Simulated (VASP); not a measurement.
# Cu (Fm-3m) in VASP: single point with PBEsol

Aim: the single point of Cu with PBEsol.

Program: VASP 6.6.1. These are calculated values, not measurements. Logs are shortened: lines on timing, memory, paths and dates and some standing lists are left out, and cuts for length are marked.

**1. The cell of the first run**

Symmetry: Fm-3m, No. 225, cubic system. The conventional cell has a = 3.938 Å, b = 3.938 Å, c = 3.938 Å, α = 90.00°, β = 90.00°, γ = 90.00°. Within 3.7 Å of Cu (site symmetry m-3m) lie 12 Cu at 2.78 Å.

**2. Single point, PBEsol (Ag replaced by Cu, lengths x 0.946, strained)**

Contents of INCAR:

```
PREC = Accurate
ENCUT = 600
EDIFF = 1E-6
ISMEAR = 0
SIGMA = 0.1
LREAL = False
LASPH = True
NELM = 120
ALGO = Normal
ISIF = 2
LWAVE = False
LCHARG = False
GGA = PS
NBANDS = 12
GGA_COMPAT = False
```

Contents of KPOINTS:

```
regular mesh
0
Gamma
  8 8 8
```

Contents of POSCAR:

```
Cu
1.0
    0.0000000000      1.9691140792      1.9691140792
    1.9691140792      0.0000000000      1.9691140792
    1.9691140792      1.9691140792      0.0000000000
Cu
1
Direct
    0.0000000000      0.0000000000      0.0000000000
```

Potentials or basis: VASP PAW PBE potentials, release 64 (Cu).

The run is started by

```sh
cat potpaw_PBE.64/Cu/POTCAR > POTCAR
mpirun -np 1 vasp_std > vasp.out
```

OUTCAR:

```text
PREC = Accurate
   ENCUT = 600
   EDIFF = 1E-6
   ISMEAR = 0
   LREAL = False
   LASPH = True
   NELM = 120
   ISIF = 2
   GGA = PS

 ion  position               nearest neighbor table
   1  0.000  0.000  0.000-

  LATTYP: Found a face centered cubic cell.
 ALAT       =     3.9382281584

  Lattice vectors:

 A1 = (   0.0000000000,   1.9691140792,   1.9691140792)
 A2 = (   1.9691140792,   0.0000000000,   1.9691140792)
 A3 = (   1.9691140792,   1.9691140792,   0.0000000000)

Analysis of symmetry for initial positions (statically):
=====================================================================
 Subroutine PRICEL returns:
 Original cell was already a primitive cell.

 Routine SETGRP: Setting up the symmetry group for a
 face centered cubic supercell.

 Subroutine GETGRP returns: Found 48 space group operations
 (whereof 48 operations were pure point group operations)
 out of a pool of 48 trial point group operations.

The static configuration has the point symmetry O_h .

Analysis of symmetry for dynamics (positions and initial velocities):
=====================================================================
 Subroutine PRICEL returns:
 Original cell was already a primitive cell.

 Routine SETGRP: Setting up the symmetry group for a
 face centered cubic supercell.

 Subroutine GETGRP returns: Found 48 space group operations
 (whereof 48 operations were pure point group operations)
 out of a pool of 48 trial point group operations.

The dynamic configuration has the point symmetry O_h .

 Subroutine INISYM returns: Found 48 space group operations
 (whereof 48 operations are pure point group operations),
 and found     1 'primitive' translations

----------------------------------------------------------------------------------------

                                     Primitive cell

  volume of cell :      15.2701

  direct lattice vectors                    reciprocal lattice vectors
     0.000000000  1.969114079  1.969114079    -0.253921297  0.253921297  0.253921297
     1.969114079  0.000000000  1.969114079     0.253921297 -0.253921297  0.253921297
     1.969114079  1.969114079  0.000000000     0.253921297  0.253921297 -0.253921297

  length of vectors
     2.784747837  2.784747837  2.784747837     0.439804587  0.439804587  0.439804587

  position of ions in fractional coordinates (direct lattice)
     0.000000000  0.000000000  0.000000000

  ion indices of the primitive-cell ions
   primitive index   ion index
                 1           1

----------------------------------------------------------------------------------------

 KPOINTS: regular mesh

Automatic generation of k-mesh.
 Grid dimensions read from file:
 generate k-points for:    8    8    8

 Generating k-lattice:

  Cartesian coordinates                     Fractional coordinates (reciprocal lattice)
    -0.031740162  0.031740162  0.031740162     0.125000000  0.000000000  0.000000000
     0.031740162 -0.031740162  0.031740162     0.000000000  0.125000000  0.000000000
     0.031740162  0.031740162 -0.031740162     0.000000000  0.000000000  0.125000000

  Length of vectors
     0.054975573  0.054975573  0.054975573

  Shift w.r.t. Gamma in fractional coordinates (k-lattice)
     0.000000000  0.000000000  0.000000000

 Subroutine IBZKPT returns following result:
 ===========================================

 Found     29 irreducible k-points:

 Following reciprocal coordinates:
            Coordinates               Weight
  0.000000  0.000000  0.000000      1.000000
  0.125000  0.000000  0.000000      8.000000
  0.250000  0.000000  0.000000      8.000000
  0.375000  0.000000  0.000000      8.000000
  0.500000  0.000000  0.000000      4.000000
  0.125000  0.125000  0.000000      6.000000
[... 16 lines left out ...]
  0.500000  0.250000  0.125000     48.000000
 -0.375000  0.250000  0.125000     24.000000
 [... further k-points ...]
   k-points           NKPTS =     29   k-points in BZ     NKDIM =     29   number of bands    NBANDS=     12
   number of dos      NEDOS =    301   number of ions     NIONS =      1
   total plane-waves  NPLWV =  13824
   dimension x,y,z NGX =    24 NGY =   24 NGZ =   24
   dimension x,y,z NGXF=    48 NGYF=   48 NGZF=   48
   ions per type =               1
   NGX,Y,Z   is equivalent  to a cutoff of  14.33, 14.33, 14.33 a.u.
   NGXF,Y,Z  is equivalent  to a cutoff of  28.66, 28.66, 28.66 a.u.
 SYSTEM =  unknown system
   PREC   = accura    normal or accurate (medium, high low for compatibility)
   ISTART =      0    job   : 0-new  1-cont  2-samecut
   ICHARG =      2    charge: 1-file 2-atom 10-const
   ISPIN  =      1    spin polarized calculation?
   LNONCOLLINEAR =      F non collinear calculations
   LSORBIT =      F    spin-orbit coupling
   LASPH  =      T    aspherical Exc in radial PAW
   ENCUT  =  600.0 eV  44.10 Ry    6.64 a.u.   5.56  5.56  5.56*2*pi/ulx,y,z
   NELM   =    120;   NELMIN=  2; NELMDL= -5     # of ELM steps
   EDIFF  = 0.1E-05   stopping-criterion for ELM
   LREAL  =      F    real-space projection
   EDIFFG = 0.1E-04   stopping-criterion for IOM
   NSW    =      0    number of steps for IOM
   IBRION =     -1    ionic relax: 0-MD 1-quasi-New 2-CG
   NFREE  =      0    steps in history (QN), initial steepest desc. (CG)
   ISIF   =      2    stress and relaxation
   ISYM   =      2    0-nonsym 1-usesym 2-fastsym
   POTIM  = 0.5000    time-step for ionic-motion
   TEBEG  =    0.0;   TEEND  =   0.0 temperature during run
   PSTRESS=    0.0 pullay stress
   NELECT =      11.0000    total number of electrons
   NUPDOWN=      -1.0000    fix difference up-down
   EMIN   =  10.00;   EMAX   =-10.00  energy-range for DOS
   EFERMI =   0.00;   METHOD = LEGACY
   ISMEAR =     0;   SIGMA  =   0.10  broadening in eV -4-tet -1-fermi 0-gaus
   EFERMI_NEDOS =   21; number of points for ismear=-14 and -15
   IALGO  =     38    algorithm
   IMIX   =      4    mixing-type and parameters
     AMIX     =   0.40;   BMIX     =  1.00
     AMIX_MAG =   1.60;   BMIX_MAG =  1.00
  volume/ion in A,a.u.               =      15.27       103.05
  Fermi-wavevector in a.u.,A,eV,Ry     =   1.467545  2.773258 29.302721  2.153689
  Thomas-Fermi vector in A             =   2.583150
   LORBIT       =      0    0 simple, 1 ext, 2 COOP (PROOUT), +10 PAW based schemes
   GGA     = PS    functional components
   LHFCALC =     F    Hartree Fock is set to
   AEXX    =    0.0000 exact exchange contribution
   IVDW    =     0    specifies the selected vdW correction
   LEPSILON=     F    determine dielectric tensor
   LRPA    =     F    only Hartree local field effects (RPA)
 non-spin polarized calculation
 Gauss-broadening in eV      SIGMA  =   0.10
  energy-cutoff  :      600.00
  volume of cell :       15.27
 maximum number of plane-waves:       531
 NGX is ok and might be reduce to    24

 number of electron      10.9999997 magnetization

 Free energy of the ion-electron system (eV)
  ---------------------------------------------------
  ext. energy  EPLUGINS =         0.00000000
  ---------------------------------------------------
  free energy    TOTEN  =        -3.91146566 eV

  energy without entropy =       -3.90841033  energy(sigma->0) =       -3.90993800

 E-fermi :   4.4731     XC(G=0): -11.4789

 val. band max:        4.3983392270   @ k =   0.5000   0.2500   0.1250
 cond. band min:       4.7544834499   @ k =   0.5000   0.3750   0.1250
 fundamental gap:      0.3561442229
 Fermi energy:         4.4731077178

 k-point     1 :       0.0000    0.0000    0.0000
  band No.  band energies     occupation
      1      -2.9741      2.00000
      2       2.2772      2.00000
      3       2.2772      2.00000
      4       2.2772      2.00000
      5       2.8346      2.00000
      6       2.8346      2.00000
      7      25.1262      0.00000
      8      25.8938      0.00000
      9      25.8938      0.00000
     10      25.8938      0.00000
     11      28.3998      0.00000
     12      28.3998      0.00000

 k-point     2 :       0.1250    0.0000    0.0000
  band No.  band energies     occupation
      1      -2.5037      2.00000
      2       2.2078      2.00000
      3       2.3412      2.00000
      4       2.3412      2.00000
      5       2.8167      2.00000
      6       2.8167      2.00000
      7      20.6950      0.00000
      8      24.8557      0.00000
      9      24.8557      0.00000
     10      25.2166      0.00000
     11      30.1919      0.00000
     12      30.1920      0.00000

 k-point     3 :       0.2500    0.0000    0.0000
  band No.  band energies     occupation
      1      -1.1795      2.00000
      2       2.1261      2.00000
      3       2.3863      2.00000
      4       2.3863      2.00000
      5       2.8933      2.00000
      6       2.8933      2.00000
      7      15.0682      0.00000
      8      23.7346      0.00000
      9      23.7346      0.00000
     10      24.7260      0.00000
     11      29.0869      0.00000
     12      29.0869      0.00000
[... 286 lines left out ...]
 k-point    23 :       0.5000    0.2500    0.1250
  band No.  band energies     occupation
      1       1.1169      2.00000
      2       1.9198      2.00000
      3       2.1044      2.00000
      4       2.6592      2.00000
      5       3.0666      2.00000
      6       4.3983      1.70966
      7      11.2373      0.00000
      8      15.9416      0.00000
      9      18.4392      0.00000
     10      25.0786      0.00000
     11      28.1862      0.00000
     12      30.9581      0.00000

 k-point    24 :      -0.3750    0.2500    0.1250
  band No.  band energies     occupation
      1       1.3779      2.00000
      2       1.9218      2.00000
      3       2.2759      2.00000
      4       2.5895      2.00000
      5       3.1801      2.00000
      6       6.5670      0.00000
      7       7.7738      0.00000
      8      16.5848      0.00000
      9      16.8606      0.00000
     10      24.8927      0.00000
     11      27.9869      0.00000
     12      34.8680      0.00000

 [... further k-points ...]

------------------------ aborting loop because EDIFF is reached ----------------------------------------

  FORCE on cell =-STRESS in cart. coord.  units (eV):
  Direction    XX          YY          ZZ          XY          YZ          ZX
  --------------------------------------------------------------------------------------
  -------------------------------------------------------------------------------------
  Total       -2.1652871     -2.1652871     -2.1652871      0.0000000     -0.0000000     -0.0000000
  in kB     -227.1869811   -227.1869811   -227.1869811      0.0000000     -0.0000000     -0.0000000
  external PRESSURE =    -227.1869811 kB  Pullay stress =       0.0000000 kB

 VOLUME and BASIS-vectors are now :
 -----------------------------------------------------------------------------
  energy-cutoff  :      600.00
  volume of cell :       15.27
      direct lattice vectors                 reciprocal lattice vectors
     0.000000000  1.969114079  1.969114079    -0.253921297  0.253921297  0.253921297
     1.969114079  0.000000000  1.969114079     0.253921297 -0.253921297  0.253921297
     1.969114079  1.969114079  0.000000000     0.253921297  0.253921297 -0.253921297

 POSITION                                       TOTAL-FORCE (eV/Angst)
 -----------------------------------------------------------------------------------
      0.00000      0.00000      0.00000         0.000000      0.000000     -0.000000
 -----------------------------------------------------------------------------------
    total drift:                                0.000000      0.000000     -0.000000

  FREE ENERGIE OF THE ION-ELECTRON SYSTEM (eV)
  ---------------------------------------------------
  free  energy   TOTEN  =        -3.9114656650 eV

  energy  without entropy=       -3.9084103258  energy(sigma->0) =       -3.90993800
```

It took 9.7 s on 1 thread of Intel Xeon 8481C, shared host; peak memory 0.14 GiB.

What came out:

- Free energy: -3.9115 eV
- Pressure: -22.7 GPa
- Band gap on the k mesh: zero (an odd number of electrons rules out a gap without spin polarisation)

Caveat: the cell differs from its parent crystal (Ag replaced by Cu, lengths x 0.946, strained); the cell stands under tension; the PAW data sets were made with another functional, which shifts forces and pressure a little.

The gap in the log of VASP goes by the Fermi energy; the results here count the filled bands.